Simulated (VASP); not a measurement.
# TiSi in VASP: notebook

The runs below take TiSi through single point, with r2SCAN+rVV10, r2SCAN+D4.

Program: VASP 6.6.1. These are calculated values, not measurements. Logs are shortened: lines on timing, memory, paths and dates and some standing lists are left out, and cuts for length are marked.

## (1) The cell of the first run

The typed cell holds 2 atoms: a = 3.727 Å, b = 2.815 Å, c = 2.815 Å, α = 79.77°, β = 90.00°, γ = 90.00°.

## (2) Single point, r2SCAN+rVV10

POSCAR reads:

```
TiSi
1.0
    3.7269086717      0.0000000000      0.0000000000
    0.0000000000      1.8050543388      2.1601561008
    0.0000000000     -1.8050543388      2.1601561008
Ti Si
1 1
Direct
    0.0000000000      0.0507841416      0.0507841416
    0.5000000000      0.5507158584      0.5507158584
```

INCAR.step1 reads:

```
ALGO     = Normal         # electronic algorithm
EDIFF    = 1E-5           # SCF threshold, eV
ENCUT    = 550            # plane-wave cutoff, eV
GGA      = PE             # functional
GGA_COMPAT= False        
ISMEAR   = 1              # smearing method
LASPH    = True           # aspherical terms in the spheres
LCHARG   = False          # write CHGCAR
LREAL    = False          # projectors in reciprocal space
LWAVE    = True           # write WAVECAR
NBANDS   = 15             # bands
NELM     = 120            # most SCF steps
PREC     = Accurate       # precision mode
SIGMA    = 0.2            # smearing width, eV
```

INCAR.step2 reads:

```
ALGO     = Normal         # electronic algorithm
BPARAM   = 11.95        
CPARAM   = 0.0093       
EDIFF    = 1E-6           # SCF threshold, eV
ENCUT    = 550            # plane-wave cutoff, eV
GGA_COMPAT= False        
ISIF     = 2              # what is computed and relaxed
ISMEAR   = 1              # smearing method
ISTART   = 1            
IVDW_NL  = 2            
LASPH    = True           # aspherical terms in the spheres
LCHARG   = True           # write CHGCAR
LELF     = True           # ELF
LMIXTAU  = True         
LREAL    = False          # projectors in reciprocal space
LUSE_VDW = True         
LVHAR    = True         
LWAVE    = False          # write WAVECAR
METAGGA  = R2SCAN         # meta-GGA
NBANDS   = 15             # bands
NELM     = 120            # most SCF steps
PREC     = Accurate       # precision mode
SIGMA    = 0.2            # smearing width, eV
```

KPOINTS reads:

```
Automatic mesh
0
Gamma
  4 5 5
  0.5 0 0
```

Potentials or basis: VASP PAW PBE potentials, release 64 (Ti_sv, Si).

On the command line:

```
> cat potpaw_PBE.64/Ti_sv/POTCAR potpaw_PBE.64/Si/POTCAR > POTCAR
> cp INCAR.step1 INCAR
> mpirun -np 1 vasp_std > vasp.out
> cp INCAR.step2 INCAR
> mpirun -np 1 vasp_std > vasp.out
```

OUTCAR:

```text
BPARAM = 11.95
   EDIFF = 1E-6
   ENCUT = 550
   ISIF = 2
   ISMEAR = 1
   ISTART = 1
   IVDW_NL = 2
   LASPH = True
   LREAL = False
   METAGGA = R2SCAN
   NELM = 120
   PREC = Accurate

 ion  position               nearest neighbor table
   1  0.000  0.051  0.051-   2 2.59   2 2.59   2 2.59   2 2.59   2 2.85   2 2.85   2 2.85   2 2.85

   2  0.500  0.551  0.551-   1 2.59   1 2.59   1 2.59   1 2.59   1 2.85   1 2.85   1 2.85   1 2.85

  LATTYP: Found a base centered orthorhombic cell.
 ALAT       =     3.6101086776
 B/A-ratio  =     1.1967263557
 C/A-ratio  =     1.0323535950

  Lattice vectors:

 A1 = (   0.0000000000,   1.8050543388,  -2.1601561008)
 A2 = (   0.0000000000,   1.8050543388,   2.1601561008)
 A3 = (   3.7269086717,   0.0000000000,   0.0000000000)

Analysis of symmetry for initial positions (statically):
=====================================================================
 Subroutine PRICEL returns:
 Original cell was already a primitive cell.

 Routine SETGRP: Setting up the symmetry group for a
 base centered orthorhombic supercell.

 Subroutine GETGRP returns: Found  4 space group operations
 (whereof  4 operations were pure point group operations)
 out of a pool of  8 trial point group operations.

The static configuration has the point symmetry C_2v.

Analysis of symmetry for dynamics (positions and initial velocities):
=====================================================================
 Subroutine PRICEL returns:
 Original cell was already a primitive cell.

 Routine SETGRP: Setting up the symmetry group for a
 base centered orthorhombic supercell.

 Subroutine GETGRP returns: Found  4 space group operations
 (whereof  4 operations were pure point group operations)
 out of a pool of  8 trial point group operations.

The dynamic configuration has the point symmetry C_2v.

 Subroutine INISYM returns: Found  4 space group operations
 (whereof  4 operations are pure point group operations),
 and found     1 'primitive' translations

----------------------------------------------------------------------------------------

                                     Primitive cell

  volume of cell :      29.0639

  direct lattice vectors                    reciprocal lattice vectors
     3.726908672  0.000000000  0.000000000     0.268318891  0.000000000  0.000000000
     0.000000000  1.805054339  2.160156101     0.000000000  0.276999971  0.231464754
     0.000000000 -1.805054339  2.160156101     0.000000000 -0.276999971  0.231464754

  length of vectors
     3.726908672  2.815048054  2.815048054     0.268318891  0.360977723  0.360977723

  position of ions in fractional coordinates (direct lattice)
     0.000000000  0.050784142  0.050784142
     0.500000000  0.550715858  0.550715858

  ion indices of the primitive-cell ions
   primitive index   ion index
                 1           1
                 2           2

----------------------------------------------------------------------------------------

 KPOINTS: Automatic mesh

Automatic generation of k-mesh.
 Grid dimensions read from file:
 generate k-points for:    4    5    5

 Generating k-lattice:

  Cartesian coordinates                     Fractional coordinates (reciprocal lattice)
     0.067079723  0.000000000  0.000000000     0.250000000  0.000000000  0.000000000
     0.000000000  0.055399994  0.046292951     0.000000000  0.200000000  0.000000000
     0.000000000 -0.055399994  0.046292951     0.000000000  0.000000000  0.200000000

  Length of vectors
     0.067079723  0.072195545  0.072195545

  Shift w.r.t. Gamma in fractional coordinates (k-lattice)
     0.500000000  0.000000000  0.000000000

 Subroutine IBZKPT returns following result:
 ===========================================

 Found     18 irreducible k-points:

 Following reciprocal coordinates:
            Coordinates               Weight
  0.125000  0.000000  0.000000      2.000000
  0.375000  0.000000  0.000000      2.000000
  0.125000  0.200000 -0.000000      8.000000
  0.375000  0.200000 -0.000000      8.000000
  0.125000  0.400000 -0.000000      8.000000
  0.375000  0.400000 -0.000000      8.000000
[... 10 lines left out ...]
  0.125000 -0.400000  0.400000      4.000000
  0.375000 -0.400000  0.400000      4.000000
   k-points           NKPTS =     18   k-points in BZ     NKDIM =     18   number of bands    NBANDS=     15
   number of dos      NEDOS =    301   number of ions     NIONS =      2
   total plane-waves  NPLWV =  17280
   dimension x,y,z NGX =    30 NGY =   24 NGZ =   24
   dimension x,y,z NGXF=    60 NGYF=   48 NGZF=   48
   ions per type =               1   1
   NGX,Y,Z   is equivalent  to a cutoff of  13.38, 14.17, 14.17 a.u.
   NGXF,Y,Z  is equivalent  to a cutoff of  26.76, 28.35, 28.35 a.u.
 SYSTEM =  unknown system
   PREC   = accura    normal or accurate (medium, high low for compatibility)
   ISTART =      1    job   : 0-new  1-cont  2-samecut
   ICHARG =      0    charge: 1-file 2-atom 10-const
   ISPIN  =      1    spin polarized calculation?
   LNONCOLLINEAR =      F non collinear calculations
   LSORBIT =      F    spin-orbit coupling
   LASPH  =      T    aspherical Exc in radial PAW
   ENCUT  =  550.0 eV  40.42 Ry    6.36 a.u.   7.13  5.38  5.38*2*pi/ulx,y,z
   NELM   =    120;   NELMIN=  2; NELMDL=  0     # of ELM steps
   EDIFF  = 0.1E-05   stopping-criterion for ELM
   LREAL  =      F    real-space projection
   EDIFFG = 0.1E-04   stopping-criterion for IOM
   NSW    =      0    number of steps for IOM
   IBRION =     -1    ionic relax: 0-MD 1-quasi-New 2-CG
   NFREE  =      0    steps in history (QN), initial steepest desc. (CG)
   ISIF   =      2    stress and relaxation
   ISYM   =      2    0-nonsym 1-usesym 2-fastsym
   POTIM  = 0.5000    time-step for ionic-motion
   TEBEG  =    0.0;   TEEND  =   0.0 temperature during run
   PSTRESS=    0.0 pullay stress
   NELECT =      16.0000    total number of electrons
   NUPDOWN=      -1.0000    fix difference up-down
   EMIN   =  10.00;   EMAX   =-10.00  energy-range for DOS
   EFERMI =   0.00;   METHOD = LEGACY
   ISMEAR =     1;   SIGMA  =   0.20  broadening in eV -4-tet -1-fermi 0-gaus
   EFERMI_NEDOS =   21; number of points for ismear=-14 and -15
   IALGO  =     38    algorithm
   IMIX   =      4    mixing-type and parameters
     AMIX     =   0.40;   BMIX     =  1.00
     AMIX_MAG =   1.60;   BMIX_MAG =  1.00
  volume/ion in A,a.u.               =      14.53        98.07
  Fermi-wavevector in a.u.,A,eV,Ry     =   1.341725  2.535492 24.493553  1.800225
  Thomas-Fermi vector in A             =   2.469936
   LORBIT       =      0    0 simple, 1 ext, 2 COOP (PROOUT), +10 PAW based schemes
   METAGGA = R2SCAN    functional components
   LHFCALC =     F    Hartree Fock is set to
   AEXX    =    0.0000 exact exchange contribution
   IVDW_NL    =     2    kernel type
   BPARAM     =11.9500
   IVDW    =     0    specifies the selected vdW correction
   LEPSILON=     F    determine dielectric tensor
   LRPA    =     F    only Hartree local field effects (RPA)
 non-spin polarized calculation
 Methfessel and Paxton  Order N= 1 SIGMA  =   0.20
  energy-cutoff  :      550.00
  volume of cell :       29.06
 maximum number of plane-waves:       864
 NGX is ok and might be reduce to    30

 number of electron      15.9999999 magnetization

 Free energy of the ion-electron system (eV)
  ---------------------------------------------------
  ext. energy  EPLUGINS =         0.00000000
  ---------------------------------------------------
  free energy    TOTEN  =       -22.43724210 eV

  energy without entropy =      -22.43220779  energy(sigma->0) =      -22.43556400

 E-fermi :  10.0272     XC(G=0): -12.6436

 val. band max:       10.0111358854   @ k =   0.1250   0.4000   0.2000
 cond. band min:      10.0615333209   @ k =   0.1250  -0.4000   0.4000
 fundamental gap:      0.0503974354
 Fermi energy:        10.0271665389

 k-point     1 :       0.1250    0.0000    0.0000
  band No.  band energies     occupation
      1     -48.8209      2.00000
      2     -24.2133      2.00000
      3     -23.7886      2.00000
      4     -23.6670      2.00000
      5      -2.0255      2.00000
      6       6.6588      2.00000
      7       9.0507      2.00000
      8       9.4812      2.00078
      9      11.6326     -0.00000
     10      12.7261     -0.00000
     11      13.2820     -0.00000
     12      15.9504      0.00000
     13      16.7256      0.00000
     14      17.8557      0.00000
     15      18.8988      0.00000

 k-point     2 :       0.3750    0.0000    0.0000
  band No.  band energies     occupation
      1     -48.8191      2.00000
      2     -24.2530      2.00000
      3     -23.7867      2.00000
      4     -23.6655      2.00000
      5      -0.9846      2.00000
      6       3.8833      2.00000
      7       9.3121      2.00001
      8      10.7768     -0.00000
      9      10.9035     -0.00000
     10      12.2274     -0.00000
     11      13.3788     -0.00000
     12      17.6865      0.00000
     13      18.2202      0.00000
     14      18.4579      0.00000
     15      19.7138      0.00000

 k-point     3 :       0.1250    0.2000   -0.0000
  band No.  band energies     occupation
      1     -48.7976      2.00000
      2     -24.1885      2.00000
      3     -23.9323      2.00000
      4     -23.7044      2.00000
      5      -1.2135      2.00000
      6       7.0517      2.00000
      7       8.3314      2.00000
      8       9.1581      2.00000
      9      12.2886     -0.00000
     10      12.5475     -0.00000
     11      12.8158     -0.00000
     12      13.6233     -0.00000
     13      17.0152      0.00000
     14      17.8380      0.00000
     15      20.9511      0.00000
[... 235 lines left out ...]
 k-point    17 :       0.1250   -0.4000    0.4000
  band No.  band energies     occupation
      1     -48.7034      2.00000
      2     -24.1716      2.00000
      3     -24.1283      2.00000
      4     -24.0927      2.00000
      5       3.8065      2.00000
      6       6.0646      2.00000
      7       6.6407      2.00000
      8       8.8392      2.00000
      9      10.0615      0.71387
     10      11.2077     -0.00000
     11      13.3226     -0.00000
     12      13.8329     -0.00000
     13      15.7963      0.00000
     14      18.1154      0.00000
     15      19.6222      0.00000

 k-point    18 :       0.3750   -0.4000    0.4000
  band No.  band energies     occupation
      1     -48.7020      2.00000
      2     -24.1673      2.00000
      3     -24.1239      2.00000
      4     -24.1184      2.00000
      5       4.3242      2.00000
      6       5.4525      2.00000
      7       6.5167      2.00000
      8       8.5411      2.00000
      9      11.3134     -0.00000
     10      12.0408     -0.00000
     11      13.1183     -0.00000
     12      14.3805      0.00000
     13      14.7442      0.00000
     14      16.5540      0.00000
     15      17.6448      0.00000

------------------------ aborting loop because EDIFF is reached ----------------------------------------

  FORCE on cell =-STRESS in cart. coord.  units (eV):
  Direction    XX          YY          ZZ          XY          YZ          ZX
  --------------------------------------------------------------------------------------
  -------------------------------------------------------------------------------------
  Total        0.0653117      0.0670227      0.1095130      0.0000000      0.0000000      0.0000000
  in kB        3.6003708      3.6946936      6.0370133      0.0000000      0.0000000      0.0000000
  external PRESSURE =       4.4440259 kB  Pullay stress =       0.0000000 kB

 VOLUME and BASIS-vectors are now :
 -----------------------------------------------------------------------------
  energy-cutoff  :      550.00
  volume of cell :       29.06
      direct lattice vectors                 reciprocal lattice vectors
     3.726908672  0.000000000  0.000000000     0.268318891  0.000000000  0.000000000
     0.000000000  1.805054339  2.160156101     0.000000000  0.276999971  0.231464754
     0.000000000 -1.805054339  2.160156101     0.000000000 -0.276999971  0.231464754

 POSITION                                       TOTAL-FORCE (eV/Angst)
 -----------------------------------------------------------------------------------
      0.00000      0.00000      0.21940         0.000000      0.000000     -0.000467
      1.86345      0.00000      2.37926         0.000000      0.000000      0.000467
 -----------------------------------------------------------------------------------
    total drift:                               -0.000000     -0.000000      0.000063

  FREE ENERGIE OF THE ION-ELECTRON SYSTEM (eV)
  ---------------------------------------------------
  free  energy   TOTEN  =       -22.4372421034 eV

  energy  without entropy=      -22.4322077891  energy(sigma->0) =      -22.43556400
```

Run time: 67 s. Hardware: 1 thread of Intel Xeon (Emerald Rapids), shared host; peak memory 0.23 GiB.

What came out:

- Free energy: -22.4372 eV
- Pressure: 0.4 GPa
- Band gap on the k mesh: zero (bands 8 and 9 overlap by 0.92 eV)

Levels at points of the mesh, in eV from the Fermi level:
| k point | band 6 | band 7 | band 8 | band 9 | band 10 | band 11 |
| --- | --- | --- | --- | --- | --- | --- |
| (0.12, 0.00, 0.00) | -3.37 | -0.98 | -0.55 | 1.61 | 2.70 | 3.25 |

Caveat: the k points lie up to 0.45 Å⁻¹ apart, too coarse for converged energies and pressures of a metal; the PAW data sets were made with another functional, which shifts forces and pressure a little.

## (3) Single point, r2SCAN+D4

This run uses another cell than the first one, of 14.49 Å³/atom.

POSCAR reads:

```
TiSi
1.0
    3.7228938652      0.0000000000      0.0000000000
    0.0000000000      1.8039198072      2.1578310996
    0.0000000000     -1.8039198072      2.1578310996
Ti Si
1 1
Direct
    0.0000000000      0.0507464082      0.0507464082
    0.5000000000      0.5507535918      0.5507535918
```

INCAR.step1 reads:

```
ALGO = Normal
EDIFF = 1E-5
ENCUT = 550
GGA = PE
GGA_COMPAT = F
ISMEAR = 1
LASPH = T
LCHARG = F
LREAL = F
LWAVE = T
NBANDS = 15
NELM = 120
PREC = Accurate
SIGMA = 0.2
```

INCAR.step2 reads:

```
ALGO = Normal
EDIFF = 1E-6
ENCUT = 550
GGA_COMPAT = F
ISIF = 2
ISMEAR = 1
ISTART = 1
IVDW = 13
LASPH = T
LCHARG = F
LMIXTAU = T
LREAL = F
LWAVE = F
METAGGA = R2SCAN
NBANDS = 15
NELM = 120
PREC = Accurate
SIGMA = 0.2
VDW_A1 = 0.51559235
VDW_A2 = 5.77342911
VDW_S6 = 1.0
VDW_S8 = 0.6018749
```

KPOINTS is that of step 2.

Potentials or basis: VASP PAW PBE potentials, release 64 (Ti_sv, Si).

On the command line:

```
> cat potpaw_PBE.64/Ti_sv/POTCAR potpaw_PBE.64/Si/POTCAR > POTCAR
> cp INCAR.step1 INCAR
> mpirun -np 1 vasp_std > vasp.out
> cp INCAR.step2 INCAR
> mpirun -np 1 vasp_std > vasp.out
```

It took 52 s on 1 thread of Intel Xeon 8481C, shared host; peak memory 0.15 GiB.

It converged, with:

- Free energy: -22.9798 eV
- Pressure: 0.4 GPa
- Band gap on the k mesh: zero (bands 8 and 9 overlap by 0.91 eV)
- Dispersion energy per atom: -0.122 eV

Stress tensor (GPa, compression positive):
```
0.28 0.00 0.00
0.00 0.27 0.00
0.00 0.00 0.51
```

Levels at points of the mesh, in eV from the Fermi level:
| k point | band 5 | band 6 | band 7 | band 8 | band 9 | band 10 | band 11 | band 12 |
| --- | --- | --- | --- | --- | --- | --- | --- | --- |
| (0.12, 0.00, 0.00) | -12.07 | -3.37 | -0.99 | -0.54 | 1.60 | 2.70 | 3.26 | 5.94 |

Caveat: the k points lie up to 0.45 Å⁻¹ apart, too coarse for converged energies and pressures of a metal; the PAW data sets were made with another functional, which shifts forces and pressure a little.

The gap in the log of VASP goes by the Fermi energy; the results here count the filled bands.